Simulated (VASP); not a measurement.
# CdF2 (P6_3mc) in VASP: notebook

Runs on CdF2. Level: PBE+D3(BJ). Tasks: relaxation of cell and atoms.

All numbers are computed with VASP 6.6.1; they aren't measurements. Logs are shortened: lines on timing, memory, paths and dates and some standing lists are left out, and cuts for length are marked.

### Step 1. The cell of the first run

Symmetry: P6_3mc, No. 186, hexagonal system. Conventional cell: a = 3.653 Å, b = 3.653 Å, c = 7.176 Å, α = 90.00°, β = 90.00°, γ = 120.00°. Within 3.0 Å of Cd (site symmetry 3m) lie 7 F at 2.26 to 2.59 Å. Within 3.0 Å of F (site symmetry 3m) lie 3 Cd at 2.26 Å and 6 F at 2.76 to 2.77 Å. F (site symmetry 3m) has 4 Cd at 2.33 to 2.59 Å and 6 F at 2.76 to 2.77 Å within 3.1 Å.

### Step 2. Relaxation of cell and atoms, PBE+D3(BJ)

INCAR reads:

```
SYSTEM = CdF2
PREC     = Accurate       ! precision mode
ENCUT    = 600            ! plane-wave cutoff, eV
EDIFF    = 1E-6           ! SCF threshold, eV
ISMEAR   = 0              ! smearing method
SIGMA    = 0.1            ! smearing width, eV
LREAL    = .False.        ! projectors in reciprocal space
LASPH    = .True.         ! aspherical terms in the spheres
NELM     = 60             ! most SCF steps
ALGO     = Normal         ! electronic algorithm
ISIF     = 3              ! what is computed and relaxed
LWAVE    = .False.        ! write WAVECAR
LCHARG   = .False.        ! write CHGCAR
GGA      = PE             ! functional
IVDW     = 12             ! dispersion correction
IBRION   = 2              ! ionic algorithm
NSW      = 90             ! ionic steps
EDIFFG   = -0.04          ! ionic threshold
```

KPOINTS reads:

```
regular mesh
0
Gamma
  6 6 4
  0 0 0
```

POSCAR reads:

```
CdF2
1.0
    3.6532627841      0.0000000000      0.0000000000
   -1.8266313921      3.1638183777      0.0000000000
    0.0000000000      0.0000000000      7.1760141322
Cd F
2 4
Direct
    0.6666666667      0.3333333333      0.6641909629
    0.3333333333      0.6666666667      0.1641909629
    0.0000000000      0.0000000000      0.7766589235
    0.3333333333      0.6666666667      0.5253790936
    0.6666666667      0.3333333333      0.0253790936
    0.0000000000      0.0000000000      0.2766589235
```

Potentials or basis: VASP PAW PBE potentials, release 64 (Cd, F).

The run is started by

```console
> cat potpaw_PBE.64/Cd/POTCAR potpaw_PBE.64/F/POTCAR > POTCAR
> mpirun -np 1 vasp_std > vasp.out
```

OUTCAR:

```text
SYSTEM = CdF2
   PREC = Accurate
   ENCUT = 600
   EDIFF = 1E-6
   ISMEAR = 0
   LREAL = .False.
   LASPH = .True.
   NELM = 60
   ISIF = 3
   GGA = PE
   IVDW = 12
   IBRION = 2
   NSW = 90
   EDIFFG = -0.04
 IVDW          = 12

 ion  position               nearest neighbor table
   1  0.667  0.333  0.664-   3 2.26   3 2.26   3 2.26   4 2.33   4 2.33   4 2.33   5 2.59
   2  0.333  0.667  0.164-   6 2.26   6 2.26   6 2.26   5 2.33   5 2.33   5 2.33   4 2.59
   3  0.000  0.000  0.777-   1 2.26   1 2.26   1 2.26
   4  0.333  0.667  0.525-   1 2.33   1 2.33   1 2.33   2 2.59
   5  0.667  0.333  0.025-   2 2.33   2 2.33   2 2.33   1 2.59
   6  0.000  0.000  0.277-   2 2.26   2 2.26   2 2.26

  LATTYP: Found a hexagonal cell.
 ALAT       =     3.6532627841
 C/A-ratio  =     1.9642753769

  Lattice vectors:

 A1 = (   3.6532627841,   0.0000000000,   0.0000000000)
 A2 = (  -1.8266313921,   3.1638183777,   0.0000000000)
 A3 = (   0.0000000000,   0.0000000000,   7.1760141322)

Analysis of symmetry for initial positions (statically):
=====================================================================
 Subroutine PRICEL returns:
 Original cell was already a primitive cell.

 Routine SETGRP: Setting up the symmetry group for a
 hexagonal supercell.

 Subroutine GETGRP returns: Found 12 space group operations
 (whereof  6 operations were pure point group operations)
 out of a pool of 24 trial point group operations.

The static configuration has the point symmetry C_3v.
 The point group associated with its full space group is C_6v.

Analysis of symmetry for dynamics (positions and initial velocities):
=====================================================================
 Subroutine PRICEL returns:
 Original cell was already a primitive cell.

 Routine SETGRP: Setting up the symmetry group for a
 hexagonal supercell.

 Subroutine GETGRP returns: Found 12 space group operations
 (whereof  6 operations were pure point group operations)
 out of a pool of 24 trial point group operations.

The dynamic configuration has the point symmetry C_3v.
 The point group associated with its full space group is C_6v.

 Subroutine INISYM returns: Found 12 space group operations
 (whereof  6 operations are pure point group operations),
 and found     1 'primitive' translations

----------------------------------------------------------------------------------------

                                     Primitive cell

  volume of cell :      82.9422

  direct lattice vectors                    reciprocal lattice vectors
     3.653262784  0.000000000  0.000000000     0.273727914  0.158036885  0.000000000
    -1.826631392  3.163818378  0.000000000     0.000000000  0.316073769  0.000000000
     0.000000000  0.000000000  7.176014132     0.000000000  0.000000000  0.139353126

  length of vectors
     3.653262784  3.653262784  7.176014132     0.316073769  0.316073769  0.139353126

  position of ions in fractional coordinates (direct lattice)
     0.666666667  0.333333333  0.664190963
     0.333333333  0.666666667  0.164190963
     0.000000000  0.000000000  0.776658924
     0.333333333  0.666666667  0.525379094
     0.666666667  0.333333333  0.025379094
     0.000000000  0.000000000  0.276658924

  ion indices of the primitive-cell ions
   primitive index   ion index
                 1           1
                 2           2
                 3           3
                 4           4
                 5           5
                 6           6

----------------------------------------------------------------------------------------

 KPOINTS: regular mesh

Automatic generation of k-mesh.
 Grid dimensions read from file:
 generate k-points for:    6    6    4

 Generating k-lattice:

  Cartesian coordinates                     Fractional coordinates (reciprocal lattice)
     0.045621319  0.026339481  0.000000000     0.166666667  0.000000000  0.000000000
     0.000000000  0.052678962  0.000000000     0.000000000  0.166666667  0.000000000
     0.000000000  0.000000000  0.034838281     0.000000000  0.000000000  0.250000000

  Length of vectors
     0.052678962  0.052678962  0.034838281

  Shift w.r.t. Gamma in fractional coordinates (k-lattice)
     0.000000000  0.000000000  0.000000000

 Subroutine IBZKPT returns following result:
 ===========================================

 Found     21 irreducible k-points:

 Following reciprocal coordinates:
            Coordinates               Weight
  0.000000  0.000000  0.000000      1.000000
  0.166667 -0.000000  0.000000      6.000000
  0.333333 -0.000000  0.000000      6.000000
  0.500000 -0.000000  0.000000      3.000000
  0.166667  0.166667  0.000000      6.000000
  0.333333  0.166667  0.000000     12.000000
[... 13 lines left out ...]
  0.333333  0.166667  0.500000     12.000000
  0.333333  0.333333  0.500000      2.000000
   k-points           NKPTS =     21   k-points in BZ     NKDIM =     21   number of bands    NBANDS=     31
   number of dos      NEDOS =    301   number of ions     NIONS =      6
   total plane-waves  NPLWV =  54000
   dimension x,y,z NGX =    30 NGY =   30 NGZ =   60
   dimension x,y,z NGXF=    60 NGYF=   60 NGZF=  120
   ions per type =               2   4
   NGX,Y,Z   is equivalent  to a cutoff of  13.65, 13.65, 13.90 a.u.
   NGXF,Y,Z  is equivalent  to a cutoff of  27.30, 27.30, 27.80 a.u.
 SYSTEM =  CdF2
   PREC   = accura    normal or accurate (medium, high low for compatibility)
   ISTART =      0    job   : 0-new  1-cont  2-samecut
   ICHARG =      2    charge: 1-file 2-atom 10-const
   ISPIN  =      1    spin polarized calculation?
   LNONCOLLINEAR =      F non collinear calculations
   LSORBIT =      F    spin-orbit coupling
   LASPH  =      T    aspherical Exc in radial PAW
   ENCUT  =  600.0 eV  44.10 Ry    6.64 a.u.   7.30  7.30 14.33*2*pi/ulx,y,z
   NELM   =     60;   NELMIN=  2; NELMDL= -5     # of ELM steps
   EDIFF  = 0.1E-05   stopping-criterion for ELM
   LREAL  =      F    real-space projection
   EDIFFG = -.4E-01   stopping-criterion for IOM
   NSW    =     90    number of steps for IOM
   IBRION =      2    ionic relax: 0-MD 1-quasi-New 2-CG
   NFREE  =      1    steps in history (QN), initial steepest desc. (CG)
   ISIF   =      3    stress and relaxation
   ISYM   =      2    0-nonsym 1-usesym 2-fastsym
   POTIM  = 0.5000    time-step for ionic-motion
   TEBEG  =    0.0;   TEEND  =   0.0 temperature during run
   PSTRESS=    0.0 pullay stress
   NELECT =      52.0000    total number of electrons
   NUPDOWN=      -1.0000    fix difference up-down
   EMIN   =  10.00;   EMAX   =-10.00  energy-range for DOS
   EFERMI =   0.00;   METHOD = LEGACY
   ISMEAR =     0;   SIGMA  =   0.10  broadening in eV -4-tet -1-fermi 0-gaus
   EFERMI_NEDOS =   21; number of points for ismear=-14 and -15
   IALGO  =     38    algorithm
   IMIX   =      4    mixing-type and parameters
     AMIX     =   0.40;   BMIX     =  1.00
     AMIX_MAG =   1.60;   BMIX_MAG =  1.00
  volume/ion in A,a.u.               =      13.82        93.29
  Fermi-wavevector in a.u.,A,eV,Ry     =   1.401148  2.647786 26.711174  1.963216
  Thomas-Fermi vector in A             =   2.524038
   LORBIT       =      0    0 simple, 1 ext, 2 COOP (PROOUT), +10 PAW based schemes
   GGA     = PE    functional components
   LHFCALC =     F    Hartree Fock is set to
   AEXX    =    0.0000 exact exchange contribution
   IVDW    =    12    specifies the selected vdW correction
   LEPSILON=     F    determine dielectric tensor
   LRPA    =     F    only Hartree local field effects (RPA)
 conjugate gradient relaxation of ions
 non-spin polarized calculation
 Gauss-broadening in eV      SIGMA  =   0.10
  energy-cutoff  :      600.00
  volume of cell :       82.94
 maximum number of plane-waves:      2807
 NGX is ok and might be reduce to    30
   NGX = 15   NGY = 15   NGZ = 29

--------------------------------------- Ionic step        1  -------------------------------------------

 number of electron      52.0000000 magnetization

 Free energy of the ion-electron system (eV)
  ---------------------------------------------------
  ext. energy  EPLUGINS =         0.00000000
  ---------------------------------------------------
  free energy    TOTEN  =       -21.41513165 eV

  energy without entropy =      -21.41513165  energy(sigma->0) =      -21.41513165

------------------------ aborting loop because EDIFF is reached ----------------------------------------

 Edisp (eV)   -0.94897

 E8    (eV) :    -0.3594

  FORCE on cell =-STRESS in cart. coord.  units (eV):
  Direction    XX          YY          ZZ          XY          YZ          ZX
  --------------------------------------------------------------------------------------
  -------------------------------------------------------------------------------------
  Total       0.42157     0.42157    -0.04158    -0.00000     0.00000     0.00000
  in kB       8.14342     8.14342    -0.80316    -0.00000     0.00000     0.00000
  external pressure =        5.16 kB  Pullay stress =        0.00 kB
[... 113 lines left out ...]
  energy  without entropy=      -22.3655869021  energy(sigma->0) =      -22.36558690

--------------------------------------- Ionic step        4  -------------------------------------------

 number of electron      52.0000007 magnetization

 Free energy of the ion-electron system (eV)
  ---------------------------------------------------
  ext. energy  EPLUGINS =         0.00000000
  ---------------------------------------------------
  free energy    TOTEN  =       -21.42091165 eV

  energy without entropy =      -21.42091165  energy(sigma->0) =      -21.42091165

 E-fermi :  -1.2547     XC(G=0): -10.1015

 val. band max:       -1.7216675729   @ k =   0.5000  -0.0000   0.0000
 cond. band min:       1.0720811532   @ k =   0.0000   0.0000   0.0000
 fundamental gap:      2.7937487261
 Fermi energy:        -1.2547170633

 k-point     1 :       0.0000    0.0000    0.0000
  band No.  band energies     occupation
      1     -22.2589      2.00000
      2     -21.8756      2.00000
      3     -21.7411      2.00000
      4     -21.3741      2.00000
      5      -7.3345      2.00000
      6      -7.3345      2.00000
[... 740 lines left out ...]
  FREE ENERGIE OF THE ION-ELECTRON SYSTEM (eV)
  ---------------------------------------------------
  free  energy   TOTEN  =       -22.3661171844 eV

  energy  without entropy=      -22.3661171844  energy(sigma->0) =      -22.36611718

 reached required accuracy - stopping structural energy minimisation
```

Wall time 1.9 min (1 thread of Intel Xeon Platinum 8488C (Sapphire Rapids), shared host); peak memory 0.27 GiB.

Results:

```
Free energy                           : -22.3661 eV
Relaxed volume                        : 13.88 Å³/atom
Relaxed cell                          : a = 3.665 Å, b = 3.665 Å, c = 7.159 Å, α = 90.00°, β = 90.00°, γ = 120.00°
Space group after relaxing (to 0.1 Å) : P6_3mc (No. 186)
Energy gained by relaxing             : 0.3 meV/atom
Ionic steps                           : 4
Pressure after relaxing               : -0.2 GPa
Largest force after relaxing          : 0.013 eV/Å
Band gap on the k mesh                : 2.79 eV (least direct gap 2.93 eV)
Dispersion energy per atom            : -0.158 eV
```

Forces on the atoms (eV/Å):
```
Cd   0.000  0.000  0.011
Cd   0.000  0.000  0.011
F    0.000  0.000  0.002
F    0.000  0.000 -0.013
F    0.000  0.000 -0.013
F    0.000  0.000  0.002
```

Stress tensor (GPa, compression positive):
```
-0.02  0.00  0.00
 0.00 -0.02  0.00
 0.00  0.00 -0.43
```

The path:
```tsv
step	energy change (eV)	largest force (eV/Å)	pressure (GPa)	volume (Å³)
1	0.0000	0.0526	0.52	82.94
2	-0.0015	0.0127	-0.30	83.48
3	-0.0015	0.0162	-0.20	83.41
4	-0.0020	0.0128	-0.16	83.30
```

Final structure:
```yaml
crystal:
  lattice:
    - [3.66549, 0.00000, 0.00000]
    - [-1.83274, 3.17441, 0.00000]
    - [0.00000, 0.00000, 7.15897]
  atoms:
    - { symbol: Cd, position: [0.66667, 0.33333, 0.66423] }
    - { symbol: Cd, position: [0.33333, 0.66667, 0.16423] }
    - { symbol: F, position: [0.00000, 0.00000, 0.77707] }
    - { symbol: F, position: [0.33333, 0.66667, 0.52493] }
    - { symbol: F, position: [0.66667, 0.33333, 0.02493] }
    - { symbol: F, position: [0.00000, 0.00000, 0.27707] }
```

Levels at points of the mesh, in eV from the valence-band top:
```
           k point  band 24  band 25  band 26  band 27  band 28  band 29
(0.00, 0.00, 0.00)    -0.40    -0.13    -0.13     2.79     5.87     7.70
(0.50, 0.00, 0.00)    -0.36    -0.29     0.00     6.96     7.07     9.46
(0.00, 0.00, 0.50)    -0.24    -0.24    -0.24     4.10     4.10     9.46
(0.50, 0.00, 0.50)    -0.47    -0.18    -0.18     7.09     7.09     9.06
```

### Step 3. Relaxation of cell and atoms, PBE+D3(BJ)

INCAR reads:

```
PREC     = Accurate       # precision mode
ENCUT    = 600            # plane-wave cutoff, eV
EDIFF    = 1E-6           # SCF threshold, eV
ISMEAR   = 0              # smearing method
SIGMA    = 0.02           # smearing width, eV
LREAL    = False          # projectors in reciprocal space
LASPH    = True           # aspherical terms in the spheres
NELM     = 100            # most SCF steps
ALGO     = Normal         # electronic algorithm
ISIF     = 3              # what is computed and relaxed
LWAVE    = False          # write WAVECAR
LCHARG   = False          # write CHGCAR
GGA      = PE             # functional
IVDW     = 12             # dispersion correction
IBRION   = 2              # ionic algorithm
NSW      = 100            # ionic steps
EDIFFG   = -0.01          # ionic threshold
```

KPOINTS reads:

```
regular mesh
0
Gamma
  6 6 4
```

Changes to POSCAR since step 2:

```diff
@@ -3,3 +3,3 @@
     3.6532627841      0.0000000000      0.0000000000
-   -1.8266313921      3.1638183777      0.0000000000
+   -1.8266313920      3.1638183777      0.0000000000
     0.0000000000      0.0000000000      7.1760141322
```

Potentials or basis: VASP PAW PBE potentials, release 64 (Cd, F).

The run is started by

```console
> cat potpaw_PBE.64/Cd/POTCAR potpaw_PBE.64/F/POTCAR > POTCAR
> mpirun -np 1 vasp_std > vasp.out
```

Run time: 4.3 min. Hardware: 1 thread of Intel Xeon Platinum 8488C (Sapphire Rapids), shared host; peak memory 0.27 GiB.

It converged, with:

```yaml
Free_energy: -22.3678 eV
Relaxed_volume: 13.78 Å³/atom
Relaxed_cell: a = 3.678 Å, b = 3.678 Å, c = 7.057 Å, α = 90.00°, β = 90.00°, γ = 120.00°
Space_group_after_relaxing_to_0.1_Å: P6_3mc (No. 186)
Energy_gained_by_relaxing: 0.6 meV/atom
Ionic_steps: 9
Pressure_after_relaxing: 0.0 GPa
Largest_force_after_relaxing: 0.006 eV/Å
Band_gap_on_the_k_mesh: 2.77 eV (least direct gap 2.91 eV)
Dispersion_energy_per_atom: -0.159 eV
```

Forces on the atoms (eV/Å):
```
Cd   0.000  0.000  0.006
Cd   0.000  0.000  0.006
F    0.000  0.000 -0.005
F    0.000  0.000 -0.001
F    0.000  0.000 -0.001
F    0.000  0.000 -0.005
```

The path:
```tsv
step	energy change (eV)	largest force (eV/Å)	pressure (GPa)	volume (Å³)
1	0.0000	0.0526	0.52	82.94
2	-0.0015	0.0127	-0.30	83.48
3	-0.0015	0.0162	-0.20	83.41
4	-0.0020	0.0128	-0.16	83.30
5	-0.0032	0.0101	-0.08	82.96
6	-0.0032	0.0265	0.13	82.27
7	-0.0036	0.0178	0.03	82.61
8	-0.0037	0.0118	-0.01	82.64
9	-0.0037	0.0061	-0.05	82.69
```

Final structure:
```
Cd F
1.0
     3.67839    0.00000    0.00000
    -1.83919    3.18558    0.00000
     0.00000    0.00000    7.05659
Cd F
2 4
Direct
  0.66667 0.33333 0.66490
  0.33333 0.66667 0.16490
  0.00000 0.00000 0.77709
  0.33333 0.66667 0.52423
  0.66667 0.33333 0.02423
  0.00000 0.00000 0.27709
```

Levels at points of the mesh, in eV from the valence-band top:
```tsv
k point	band 24	band 25	band 26	band 27	band 28	band 29
(0.00, 0.00, 0.00)	-0.42	-0.14	-0.14	2.77	5.95	7.76
(0.50, 0.00, 0.00)	-0.35	-0.29	0.00	6.94	7.04	9.50
(0.00, 0.00, 0.50)	-0.25	-0.25	-0.25	4.12	4.12	9.58
(0.50, 0.00, 0.50)	-0.46	-0.18	-0.18	7.07	7.07	9.06
```

A k mesh can miss the band edges.
